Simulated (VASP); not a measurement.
# Cr (Pm-3m) in VASP: notebook, part 2 of 2

VASP 6.6.1. Earlier steps stand in the parts before.

### 4 Single point, PBEsol

This run uses another cell than the first one, of 12.28 Å³/atom, 0.893 times its volume.

Contents of INCAR:

```
ALGO     = Normal         # electronic algorithm
EDIFF    = 1E-6           # SCF threshold, eV
ENCUT    = 520            # plane-wave cutoff, eV
GGA      = PS             # functional
ISIF     = 2              # what is computed and relaxed
ISMEAR   = -1             # smearing method
LASPH    = T              # aspherical terms in the spheres
LCHARG   = F              # write CHGCAR
LREAL    = F              # projectors in reciprocal space
LWAVE    = F              # write WAVECAR
NBANDS   = 12             # bands
NELM     = 100            # most SCF steps
PREC     = Accurate       # precision mode
SIGMA    = 0.1            # smearing width, eV
```

Contents of KPOINTS:

```
k-points
0
Gamma
  22 22 22
```

Contents of POSCAR:

```
Cr
1.0
    2.3069709391      0.0000000000      0.0000000000
    0.0000000000      2.3069709391      0.0000000000
    0.0000000000      0.0000000000      2.3069709391
Cr
1
Direct
    0.0000000000      0.0000000000      0.0000000000
```

Potentials or basis: VASP PAW PBE potentials, release 64 (Cr_pv).

On the command line:

```console
$ cat potpaw_PBE.64/Cr_pv/POTCAR > POTCAR
$ mpirun -np 1 vasp_std > vasp.out
```

OUTCAR:

```text
EDIFF = 1E-6
   ENCUT = 520
   GGA = PS
   ISIF = 2
   ISMEAR = -1
   LASPH = T
   LREAL = F
   NELM = 100
   PREC = Accurate

 ion  position               nearest neighbor table
   1  0.000  0.000  0.000-

  LATTYP: Found a simple cubic cell.
 ALAT       =     2.3069709391

  Lattice vectors:

 A1 = (   2.3069709391,   0.0000000000,   0.0000000000)
 A2 = (   0.0000000000,   2.3069709391,   0.0000000000)
 A3 = (   0.0000000000,   0.0000000000,   2.3069709391)

Analysis of symmetry for initial positions (statically):
=====================================================================
 Subroutine PRICEL returns:
 Original cell was already a primitive cell.

 Routine SETGRP: Setting up the symmetry group for a
 simple cubic supercell.

 Subroutine GETGRP returns: Found 48 space group operations
 (whereof 48 operations were pure point group operations)
 out of a pool of 48 trial point group operations.

The static configuration has the point symmetry O_h .

Analysis of symmetry for dynamics (positions and initial velocities):
=====================================================================
 Subroutine PRICEL returns:
 Original cell was already a primitive cell.

 Routine SETGRP: Setting up the symmetry group for a
 simple cubic supercell.

 Subroutine GETGRP returns: Found 48 space group operations
 (whereof 48 operations were pure point group operations)
 out of a pool of 48 trial point group operations.

The dynamic configuration has the point symmetry O_h .

 Subroutine INISYM returns: Found 48 space group operations
 (whereof 48 operations are pure point group operations),
 and found     1 'primitive' translations

----------------------------------------------------------------------------------------

                                     Primitive cell

  volume of cell :      12.2780

  direct lattice vectors                    reciprocal lattice vectors
     2.306970939  0.000000000  0.000000000     0.433468833  0.000000000  0.000000000
     0.000000000  2.306970939  0.000000000     0.000000000  0.433468833  0.000000000
     0.000000000  0.000000000  2.306970939     0.000000000  0.000000000  0.433468833

  length of vectors
     2.306970939  2.306970939  2.306970939     0.433468833  0.433468833  0.433468833

  position of ions in fractional coordinates (direct lattice)
     0.000000000  0.000000000  0.000000000

  ion indices of the primitive-cell ions
   primitive index   ion index
                 1           1

----------------------------------------------------------------------------------------

 KPOINTS: k-points

Automatic generation of k-mesh.
 Grid dimensions read from file:
 generate k-points for:   22   22   22

 Generating k-lattice:

  Cartesian coordinates                     Fractional coordinates (reciprocal lattice)
     0.019703129  0.000000000  0.000000000     0.045454545  0.000000000  0.000000000
     0.000000000  0.019703129  0.000000000     0.000000000  0.045454545  0.000000000
     0.000000000  0.000000000  0.019703129     0.000000000  0.000000000  0.045454545

  Length of vectors
     0.019703129  0.019703129  0.019703129

  Shift w.r.t. Gamma in fractional coordinates (k-lattice)
     0.000000000  0.000000000  0.000000000

 Subroutine IBZKPT returns following result:
 ===========================================

 Found    364 irreducible k-points:

 Following reciprocal coordinates:
            Coordinates               Weight
  0.000000  0.000000  0.000000      1.000000
  0.045455  0.000000  0.000000      6.000000
  0.090909  0.000000  0.000000      6.000000
  0.136364  0.000000  0.000000      6.000000
  0.181818  0.000000  0.000000      6.000000
  0.227273  0.000000  0.000000      6.000000
[... 16 lines left out ...]
  0.500000  0.045455  0.000000     12.000000
  0.090909  0.090909  0.000000     12.000000
 [... further k-points ...]
   k-points           NKPTS =    364   k-points in BZ     NKDIM =    364   number of bands    NBANDS=     12
   number of dos      NEDOS =    301   number of ions     NIONS =      1
   total plane-waves  NPLWV =   5832
   dimension x,y,z NGX =    18 NGY =   18 NGZ =   18
   dimension x,y,z NGXF=    36 NGYF=   36 NGZF=   36
   ions per type =               1
   NGX,Y,Z   is equivalent  to a cutoff of  12.97, 12.97, 12.97 a.u.
   NGXF,Y,Z  is equivalent  to a cutoff of  25.94, 25.94, 25.94 a.u.
 SYSTEM =  unknown system
   PREC   = accura    normal or accurate (medium, high low for compatibility)
   ISTART =      0    job   : 0-new  1-cont  2-samecut
   ICHARG =      2    charge: 1-file 2-atom 10-const
   ISPIN  =      1    spin polarized calculation?
   LNONCOLLINEAR =      F non collinear calculations
   LSORBIT =      F    spin-orbit coupling
   LASPH  =      T    aspherical Exc in radial PAW
   ENCUT  =  520.0 eV  38.22 Ry    6.18 a.u.   4.29  4.29  4.29*2*pi/ulx,y,z
   NELM   =    100;   NELMIN=  2; NELMDL= -5     # of ELM steps
   EDIFF  = 0.1E-05   stopping-criterion for ELM
   LREAL  =      F    real-space projection
   EDIFFG = 0.1E-04   stopping-criterion for IOM
   NSW    =      0    number of steps for IOM
   IBRION =     -1    ionic relax: 0-MD 1-quasi-New 2-CG
   NFREE  =      0    steps in history (QN), initial steepest desc. (CG)
   ISIF   =      2    stress and relaxation
   ISYM   =      2    0-nonsym 1-usesym 2-fastsym
   POTIM  = 0.5000    time-step for ionic-motion
   TEBEG  =    0.0;   TEEND  =   0.0 temperature during run
   PSTRESS=    0.0 pullay stress
   NELECT =      12.0000    total number of electrons
   NUPDOWN=      -1.0000    fix difference up-down
   EMIN   =  10.00;   EMAX   =-10.00  energy-range for DOS
   EFERMI =   0.00;   METHOD = LEGACY
   ISMEAR =    -1;   SIGMA  =   0.10  broadening in eV -4-tet -1-fermi 0-gaus
   EFERMI_NEDOS =   21; number of points for ismear=-14 and -15
   IALGO  =     38    algorithm
   IMIX   =      4    mixing-type and parameters
     AMIX     =   0.40;   BMIX     =  1.00
     AMIX_MAG =   1.60;   BMIX_MAG =  1.00
  volume/ion in A,a.u.               =      12.28        82.86
  Fermi-wavevector in a.u.,A,eV,Ry     =   1.624650  3.070143 35.912405  2.639487
  Thomas-Fermi vector in A             =   2.717902
   LORBIT       =      0    0 simple, 1 ext, 2 COOP (PROOUT), +10 PAW based schemes
   GGA     = PS    functional components
   LHFCALC =     F    Hartree Fock is set to
   AEXX    =    0.0000 exact exchange contribution
   IVDW    =     0    specifies the selected vdW correction
   LEPSILON=     F    determine dielectric tensor
   LRPA    =     F    only Hartree local field effects (RPA)
 non-spin polarized calculation
  energy-cutoff  :      520.00
  volume of cell :       12.28
 maximum number of plane-waves:       341
 NGX is ok and might be reduce to    18
   NGX =  9   NGY =  9   NGZ =  9

 number of electron      11.9999990 magnetization

 Free energy of the ion-electron system (eV)
  ---------------------------------------------------
  ext. energy  EPLUGINS =         0.00000000
  ---------------------------------------------------
  free energy    TOTEN  =        -9.20443680 eV

  energy without entropy =       -9.16114863  energy(sigma->0) =       -9.18279272

 E-fermi :  10.0640     XC(G=0): -13.3521

 val. band max:       10.0560777115   @ k =   0.5000   0.2727   0.1364
 cond. band min:      10.0642528602   @ k =   0.3182   0.3182   0.1818
 fundamental gap:      0.0081751487
 Fermi energy:        10.0640417478

 k-point     1 :       0.0000    0.0000    0.0000
  band No.  band energies     occupation
      1     -32.2601      2.00000
      2     -32.2601      2.00000
      3     -32.2601      2.00000
      4       2.5333      2.00000
      5       6.7198      2.00000
      6       6.7198      2.00000
      7      12.6570      0.00000
      8      12.6570      0.00000
      9      12.6570      0.00000
     10      17.6059      0.00000
     11      30.1315      0.00000
     12      30.1315      0.00000

 k-point     2 :       0.0455    0.0000    0.0000
  band No.  band energies     occupation
      1     -32.2851      2.00000
      2     -32.2580      2.00000
      3     -32.2580      2.00000
      4       2.6023      2.00000
      5       6.7350      2.00000
      6       6.7714      2.00000
      7      12.6074      0.00000
      8      12.6074      0.00000
      9      12.6608      0.00000
     10      17.6059      0.00000
     11      29.4633      0.00000
     12      30.2367      0.00000
[... 316 lines left out ...]
 k-point    24 :       0.0909    0.0909    0.0000
  band No.  band energies     occupation
      1     -32.3554      2.00000
      2     -32.3427      2.00000
      3     -32.2435      2.00000
      4       3.0730      2.00000
      5       6.9102      2.00000
      6       7.0583      2.00000
      7      12.2662      0.00000
      8      12.4460      0.00000
      9      12.5185      0.00000
     10      17.6059      0.00000
     11      28.1834      0.00000
     12      28.4817      0.00000

 [... further k-points ...]
[... 5 lines left out ...]
  --------------------------------------------------------------------------------------
  -------------------------------------------------------------------------------------
  Total        0.0168510      0.0168510      0.0168510      0.0000000      0.0000000     -0.0000000
  in kB        2.1989231      2.1989231      2.1989231      0.0000000      0.0000000     -0.0000000
  external PRESSURE =       2.1989231 kB  Pullay stress =       0.0000000 kB

 VOLUME and BASIS-vectors are now :
 -----------------------------------------------------------------------------
  energy-cutoff  :      520.00
  volume of cell :       12.28
      direct lattice vectors                 reciprocal lattice vectors
     2.306970939  0.000000000  0.000000000     0.433468833  0.000000000  0.000000000
     0.000000000  2.306970939  0.000000000     0.000000000  0.433468833  0.000000000
     0.000000000  0.000000000  2.306970939     0.000000000  0.000000000  0.433468833

 POSITION                                       TOTAL-FORCE (eV/Angst)
 -----------------------------------------------------------------------------------
      0.00000      0.00000      0.00000         0.000000      0.000000      0.000000
 -----------------------------------------------------------------------------------
    total drift:                                0.000000      0.000000     -0.000000

  FREE ENERGIE OF THE ION-ELECTRON SYSTEM (eV)
  ---------------------------------------------------
  free  energy   TOTEN  =        -9.2044368026 eV

  energy  without entropy=       -9.1611486316  energy(sigma->0) =       -9.18279272
```

Run time: 22 s. Hardware: 1 thread of Intel Xeon 6975P-C, shared host; peak memory 0.16 GiB.

What came out:

| Property | Result |
| --- | --- |
| Free energy | -9.2044 eV |
| Pressure | 0.2 GPa |
| Band gap on the k mesh | zero (band 6 reaches 11.18 eV, above the bottom of band 7 at 9.36 eV) |

Levels at points of the mesh, in eV from the Fermi level:
```tsv
k point	band 3	band 4	band 5	band 6	band 7	band 8	band 9	band 10
(0.00, 0.00, 0.00)	-42.32	-7.53	-3.34	-3.34	2.59	2.59	2.59	7.54
(0.50, 0.00, 0.00)	-42.22	-3.18	-2.53	-0.69	0.50	0.50	2.78	7.53
(0.50, 0.50, 0.00)	-42.12	-4.84	-1.73	0.96	0.96	4.00	6.41	6.41
(0.50, 0.50, 0.50)	-43.16	-3.14	-3.14	-3.14	4.11	4.11	7.54	11.21
```

Caveat: the PAW data sets were made with another functional, which shifts forces and pressure a little; the run has no spin polarisation. Spin polarisation is off, so any magnetic state and its effect on volume and gap are missing.

### 5 Summary

```csv
task,cell,k mesh,cutoff (eV),gap on the mesh (eV),pressure (GPa)
single point,"a = 2.396 Å, 1 atom",15 × 15 × 15,520,none,-18.4
relaxation of cell and atoms,"relaxed from a = 2.348 Å, 1 atom",13 × 13 × 13,600,none,0.1
single point,"a = 2.307 Å, 1 atom",22 × 22 × 22,520,none,0.2
```

Alike in all rows: level PBEsol; potentials or basis VASP PAW PBE potentials, release 64 (Cr_pv); no spin polarisation; smearing fermi-dirac 0.1 eV.

Caveats: the PAW data sets were made with another functional, which shifts forces and pressure a little; the run has no spin polarisation.

Absolute energies hang on the potentials; compare differences alone.
